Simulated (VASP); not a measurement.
# ZnGe2N4 (P2/m) in VASP: single point with PBE

Aim: the single point of ZnGe2N4 with PBE.

All numbers are computed with VASP 6.6.1; they aren't measurements. Logs are shortened: lines on timing, memory, paths and dates and some standing lists are left out, and cuts for length are marked.

### Step 1. The cell of the first run

Symmetry: P2/m, No. 10, monoclinic system. Conventional cell: a = 5.068 Å, b = 2.981 Å, c = 5.270 Å, α = 90.00°, β = 94.23°, γ = 90.00°. Zn (site symmetry 2/m) has 6 N at 2.18 to 2.29 Å and 2 Ge at 2.64 Å and 2 Zn at 2.98 Å within 3.0 Å. Within 2.7 Å of Ge (site symmetry 2/m) lie 6 N at 2.00 to 2.12 Å. Within 2.7 Å of Ge (site symmetry 2/m) lie 6 N at 1.94 to 2.05 Å and 2 Zn at 2.64 Å. N (site symmetry m) has 3 Ge at 1.94 to 2.00 Å and 1 Zn at 2.18 Å and 9 N at 2.67 to 3.04 Å within 3.1 Å. N (site symmetry m) has 3 Ge at 2.05 to 2.12 Å and 2 Zn at 2.29 Å and 9 N at 2.79 to 3.04 Å within 3.1 Å.

The cell was generated, and may not be a known phase.

### Step 2. Single point, PBE

INCAR reads:

```
SYSTEM = ZnGe2N4
PREC = Accurate ; ENCUT = 600
EDIFF = 1E-6 ; ISMEAR = 0
SIGMA = 0.2 ; LREAL = .FALSE.
LASPH = .TRUE. ; NELM = 120
ALGO = Normal ; ISIF = 2
LWAVE = .FALSE. ; LCHARG = .TRUE.
GGA = PE ; LELF = .TRUE.
LVHAR = .TRUE. ; NBANDS = 39
GGA_COMPAT = .FALSE.
```

KPOINTS reads:

```
Automatic mesh
0
G
  3 5 3
  0 0 0
```

POSCAR reads:

```
ZnGe2N4
1.0
    5.0671329006      0.0000000000     -0.1012352003
    0.0000000000      2.9810031391      0.0000000000
   -0.2838036227      0.0000000000      5.2624875502
Zn Ge N
1 2 4
Direct
    0.0000000000      0.0000000000      0.5000000000
    0.5000000000      0.5000000000      0.0000000000
    0.0000000000      0.0000000000      0.0000000000
    0.3117025680      0.0000000000      0.8086361170
    0.8314624294      0.5000000000      0.7758208656
    0.1685375706      0.5000000000      0.2241791344
    0.6882974320      0.0000000000      0.1913638830
```

Potentials or basis: VASP PAW PBE potentials, release 64 (Zn, Ge_d, N).

On the command line:

```bash
cat potpaw_PBE.64/Zn/POTCAR potpaw_PBE.64/Ge_d/POTCAR potpaw_PBE.64/N/POTCAR > POTCAR
mpirun -np 1 vasp_std > vasp.out
```

OUTCAR:

```text
SYSTEM = ZnGe2N4
   PREC = Accurate
   ENCUT = 600
   EDIFF = 1E-6
   ISMEAR = 0
   LREAL = .FALSE.
   LASPH = .TRUE.
   NELM = 120
   ISIF = 2
   GGA = PE

 ion  position               nearest neighbor table
   1  0.000  0.000  0.500-   4 2.18   7 2.18   6 2.29   5 2.29   5 2.29   6 2.29   3 2.64   3 2.64

   2  0.500  0.500  0.000-   4 2.00   7 2.00   4 2.00   7 2.00   6 2.12   5 2.12
   3  0.000  0.000  0.000-   4 1.94   7 1.94   6 2.05   5 2.05   5 2.05   6 2.05   1 2.64   1 2.64

   4  0.312  0.000  0.809-   3 1.94   2 2.00   2 2.00   1 2.18
   5  0.831  0.500  0.776-   3 2.05   3 2.05   2 2.12   1 2.29   1 2.29
   6  0.169  0.500  0.224-   3 2.05   3 2.05   2 2.12   1 2.29   1 2.29
   7  0.688  0.000  0.191-   3 1.94   2 2.00   2 2.00   1 2.18

  LATTYP: Found a simple monoclinic cell.
 ALAT       =     5.0681440783
 B/A-ratio  =     0.5881843715
 C/A-ratio  =     1.0398549478
 COS(beta)  =    -0.0737863822

  Lattice vectors:

 A1 = (   5.0671329006,   0.0000000000,  -0.1012352003)
 A2 = (   0.0000000000,   2.9810031391,   0.0000000000)
 A3 = (  -0.2838036227,   0.0000000000,   5.2624875502)

Analysis of symmetry for initial positions (statically):
=====================================================================
 Subroutine PRICEL returns:
 Original cell was already a primitive cell.

 Routine SETGRP: Setting up the symmetry group for a
 simple monoclinic supercell.

 Subroutine GETGRP returns: Found  4 space group operations
 (whereof  4 operations were pure point group operations)
 out of a pool of  4 trial point group operations.

The static configuration has the point symmetry C_2h.

Analysis of symmetry for dynamics (positions and initial velocities):
=====================================================================
 Subroutine PRICEL returns:
 Original cell was already a primitive cell.

 Routine SETGRP: Setting up the symmetry group for a
 simple monoclinic supercell.

 Subroutine GETGRP returns: Found  4 space group operations
 (whereof  4 operations were pure point group operations)
 out of a pool of  4 trial point group operations.

The dynamic configuration has the point symmetry C_2h.

 Subroutine INISYM returns: Found  4 space group operations
 (whereof  4 operations are pure point group operations),
 and found     1 'primitive' translations

----------------------------------------------------------------------------------------

                                     Primitive cell

  volume of cell :      79.4050

  direct lattice vectors                    reciprocal lattice vectors
     5.067132901  0.000000000 -0.101235200     0.197563125  0.000000000  0.010654492
     0.000000000  2.981003139  0.000000000     0.000000000  0.335457547  0.000000000
    -0.283803623  0.000000000  5.262487550     0.003800549  0.000000000  0.190229164

  length of vectors
     5.068144078  2.981003139  5.270134696     0.197850212  0.335457547  0.190267126

  position of ions in fractional coordinates (direct lattice)
     0.000000000  0.000000000  0.500000000
     0.500000000  0.500000000  0.000000000
     0.000000000  0.000000000  0.000000000
     0.311702568  0.000000000  0.808636117
     0.831462429  0.500000000  0.775820866
     0.168537571  0.500000000  0.224179134
     0.688297432  0.000000000  0.191363883

  ion indices of the primitive-cell ions
   primitive index   ion index
                 1           1
                 2           2
                 3           3
                 4           4
                 5           5
                 6           6
                 7           7

----------------------------------------------------------------------------------------

 KPOINTS: Automatic mesh

Automatic generation of k-mesh.
 Grid dimensions read from file:
 generate k-points for:    3    5    3

 Generating k-lattice:

  Cartesian coordinates                     Fractional coordinates (reciprocal lattice)
     0.065854375  0.000000000  0.003551497     0.333333333  0.000000000  0.000000000
     0.000000000  0.067091509  0.000000000     0.000000000  0.200000000  0.000000000
     0.001266850  0.000000000  0.063409721     0.000000000  0.000000000  0.333333333

  Length of vectors
     0.065950071  0.067091509  0.063422375

  Shift w.r.t. Gamma in fractional coordinates (k-lattice)
     0.000000000  0.000000000  0.000000000

 Subroutine IBZKPT returns following result:
 ===========================================

 Found     15 irreducible k-points:

 Following reciprocal coordinates:
            Coordinates               Weight
  0.000000  0.000000  0.000000      1.000000
  0.333333  0.000000  0.000000      2.000000
  0.000000  0.200000  0.000000      2.000000
  0.333333  0.200000  0.000000      4.000000
  0.000000  0.400000  0.000000      2.000000
  0.333333  0.400000  0.000000      4.000000
  0.000000  0.000000  0.333333      2.000000
  0.333333  0.000000  0.333333      2.000000
 -0.333333  0.000000  0.333333      2.000000
  0.000000  0.200000  0.333333      4.000000
  0.333333  0.200000  0.333333      4.000000
 -0.333333  0.200000  0.333333      4.000000
  0.000000  0.400000  0.333333      4.000000
  0.333333  0.400000  0.333333      4.000000
 -0.333333  0.400000  0.333333      4.000000
   k-points           NKPTS =     15   k-points in BZ     NKDIM =     15   number of bands    NBANDS=     39
   number of dos      NEDOS =    301   number of ions     NIONS =      7
   total plane-waves  NPLWV =  40320
   dimension x,y,z NGX =    40 NGY =   24 NGZ =   42
   dimension x,y,z NGXF=    80 NGYF=   48 NGZF=   84
   ions per type =               1   2   4
   NGX,Y,Z   is equivalent  to a cutoff of  13.12, 13.38, 13.25 a.u.
   NGXF,Y,Z  is equivalent  to a cutoff of  26.24, 26.77, 26.50 a.u.
 SYSTEM =  ZnGe2N4
   PREC   = accura    normal or accurate (medium, high low for compatibility)
   ISTART =      0    job   : 0-new  1-cont  2-samecut
   ICHARG =      2    charge: 1-file 2-atom 10-const
   ISPIN  =      1    spin polarized calculation?
   LNONCOLLINEAR =      F non collinear calculations
   LSORBIT =      F    spin-orbit coupling
   LASPH  =      T    aspherical Exc in radial PAW
   ENCUT  =  600.0 eV  44.10 Ry    6.64 a.u.  10.12  5.95 10.53*2*pi/ulx,y,z
   NELM   =    120;   NELMIN=  2; NELMDL= -5     # of ELM steps
   EDIFF  = 0.1E-05   stopping-criterion for ELM
   LREAL  =      F    real-space projection
   EDIFFG = 0.1E-04   stopping-criterion for IOM
   NSW    =      0    number of steps for IOM
   IBRION =     -1    ionic relax: 0-MD 1-quasi-New 2-CG
   NFREE  =      0    steps in history (QN), initial steepest desc. (CG)
   ISIF   =      2    stress and relaxation
   ISYM   =      2    0-nonsym 1-usesym 2-fastsym
   POTIM  = 0.5000    time-step for ionic-motion
   TEBEG  =    0.0;   TEEND  =   0.0 temperature during run
   PSTRESS=    0.0 pullay stress
   NELECT =      60.0000    total number of electrons
   NUPDOWN=      -1.0000    fix difference up-down
   EMIN   =  10.00;   EMAX   =-10.00  energy-range for DOS
   EFERMI =   0.00;   METHOD = LEGACY
   ISMEAR =     0;   SIGMA  =   0.20  broadening in eV -4-tet -1-fermi 0-gaus
   EFERMI_NEDOS =   21; number of points for ismear=-14 and -15
   IALGO  =     38    algorithm
   IMIX   =      4    mixing-type and parameters
     AMIX     =   0.40;   BMIX     =  1.00
     AMIX_MAG =   1.60;   BMIX_MAG =  1.00
  volume/ion in A,a.u.               =      11.34        76.55
  Fermi-wavevector in a.u.,A,eV,Ry     =   1.491109  2.817787 30.251273  2.223406
  Thomas-Fermi vector in A             =   2.603806
   LORBIT       =      0    0 simple, 1 ext, 2 COOP (PROOUT), +10 PAW based schemes
   GGA     = PE    functional components
   LHFCALC =     F    Hartree Fock is set to
   AEXX    =    0.0000 exact exchange contribution
   IVDW    =     0    specifies the selected vdW correction
   LEPSILON=     F    determine dielectric tensor
   LRPA    =     F    only Hartree local field effects (RPA)
 non-spin polarized calculation
 Gauss-broadening in eV      SIGMA  =   0.20
  energy-cutoff  :      600.00
  volume of cell :       79.40
 maximum number of plane-waves:      2669
   NGX = 21   NGY = 11   NGZ = 21

 number of electron      59.9999997 magnetization

 Free energy of the ion-electron system (eV)
  ---------------------------------------------------
  ext. energy  EPLUGINS =         0.00000000
  ---------------------------------------------------
  free energy    TOTEN  =       -38.32818625 eV

  energy without entropy =      -38.14909298  energy(sigma->0) =      -38.23863961

 E-fermi :   4.1991     XC(G=0): -11.3859

 val. band max:        4.1989454390   @ k =   0.0000   0.0000   0.0000
 cond. band min:       4.2178348483   @ k =   0.0000   0.2000   0.0000
 fundamental gap:      0.0188894093
 Fermi energy:         4.1990691130

 k-point     1 :       0.0000    0.0000    0.0000
  band No.  band energies     occupation
      1     -19.8458      2.00000
      2     -19.7117      2.00000
      3     -19.7100      2.00000
      4     -19.6862      2.00000
      5     -19.6644      2.00000
      6     -19.6516      2.00000
[... 31 lines left out ...]
     38      13.9539      0.00000
     39      14.0861      0.00000

 k-point     2 :       0.3333    0.0000    0.0000
  band No.  band energies     occupation
      1     -19.8107      2.00000
      2     -19.7206      2.00000
      3     -19.6886      2.00000
      4     -19.6820      2.00000
      5     -19.6516      2.00000
      6     -19.6498      2.00000
[... 31 lines left out ...]
     38      14.4799      0.00000
     39      14.5141      0.00000

 k-point     3 :       0.0000    0.2000    0.0000
  band No.  band energies     occupation
      1     -19.8019      2.00000
      2     -19.7373      2.00000
      3     -19.6984      2.00000
      4     -19.6886      2.00000
      5     -19.6553      2.00000
      6     -19.6416      2.00000
[... 454 lines left out ...]
 k-point    14 :       0.3333    0.4000    0.3333
  band No.  band energies     occupation
      1     -19.8407      2.00000
      2     -19.7962      2.00000
      3     -19.6828      2.00000
      4     -19.6790      2.00000
      5     -19.6696      2.00000
      6     -19.6427      2.00000
[... 31 lines left out ...]
     38      13.6680      0.00000
     39      14.4609      0.00000

 k-point    15 :      -0.3333    0.4000    0.3333
  band No.  band energies     occupation
      1     -19.8407      2.00000
      2     -19.7962      2.00000
      3     -19.6828      2.00000
      4     -19.6789      2.00000
      5     -19.6696      2.00000
      6     -19.6427      2.00000
[... 31 lines left out ...]
     38      14.1602      0.00000
     39      14.6678      0.00000

------------------------ aborting loop because EDIFF is reached ----------------------------------------

  FORCE on cell =-STRESS in cart. coord.  units (eV):
  Direction    XX          YY          ZZ          XY          YZ          ZX
  --------------------------------------------------------------------------------------
  -------------------------------------------------------------------------------------
  Total        0.1817223     -0.1141918     -0.1970084      0.0000000      0.0000000     -0.1677479
  in kB        3.6666644     -2.3040810     -3.9750973      0.0000000      0.0000000     -3.3846999
  external PRESSURE =      -0.8708380 kB  Pullay stress =       0.0000000 kB

 VOLUME and BASIS-vectors are now :
 -----------------------------------------------------------------------------
  energy-cutoff  :      600.00
  volume of cell :       79.40
      direct lattice vectors                 reciprocal lattice vectors
     5.067132901  0.000000000 -0.101235200     0.197563125  0.000000000  0.010654492
     0.000000000  2.981003139  0.000000000     0.000000000  0.335457547  0.000000000
    -0.283803623  0.000000000  5.262487550     0.003800549  0.000000000  0.190229164

 POSITION                                       TOTAL-FORCE (eV/Angst)
 -----------------------------------------------------------------------------------
     -0.14190      0.00000      2.63124        -0.000000      0.000000      0.000000
      2.53357      1.49050     -0.05062        -0.000000      0.000000      0.000000
      0.00000      0.00000      0.00000        -0.000000      0.000000      0.000000
      1.34994      0.00000      4.22388        -0.013027      0.000000      0.039635
      3.99295      1.49050      3.99857         0.016044     -0.000000     -0.030966
      0.79038      1.49050      1.16268        -0.016044      0.000000      0.030966
      3.43338      0.00000      0.93737         0.013027      0.000000     -0.039635
 -----------------------------------------------------------------------------------
    total drift:                                0.000000     -0.000000     -0.000000

  FREE ENERGIE OF THE ION-ELECTRON SYSTEM (eV)
  ---------------------------------------------------
  free  energy   TOTEN  =       -38.3281862497 eV

  energy  without entropy=      -38.1490929755  energy(sigma->0) =      -38.23863961
```

Run time: 66 s. Hardware: 1 thread of Intel Xeon 8481C, shared host; peak memory 0.22 GiB.

What came out:

| Quantity | Value |
| --- | --- |
| Free energy | -38.3282 eV |
| Pressure | -0.1 GPa |
| Largest force | 0.042 eV/Å |
| Band gap on the k mesh | zero (bands 30 and 31 overlap by 0.26 eV) |

Forces in eV/Å, atoms in the order of the input:
```
Zn   0.000  0.000  0.000
Ge   0.000  0.000  0.000
Ge   0.000  0.000  0.000
N   -0.013  0.000  0.040
N    0.016  0.000 -0.031
N   -0.016  0.000  0.031
N    0.013  0.000 -0.040
```

Levels at points of the mesh, in eV from the Fermi level:
```tsv
k point	band 28	band 29	band 30	band 31	band 32	band 33
(0.00, 0.00, 0.00)	-0.20	-0.11	0.00	0.06	2.45	4.26
```

Caveat: the k points lie up to 0.42 Å⁻¹ apart.
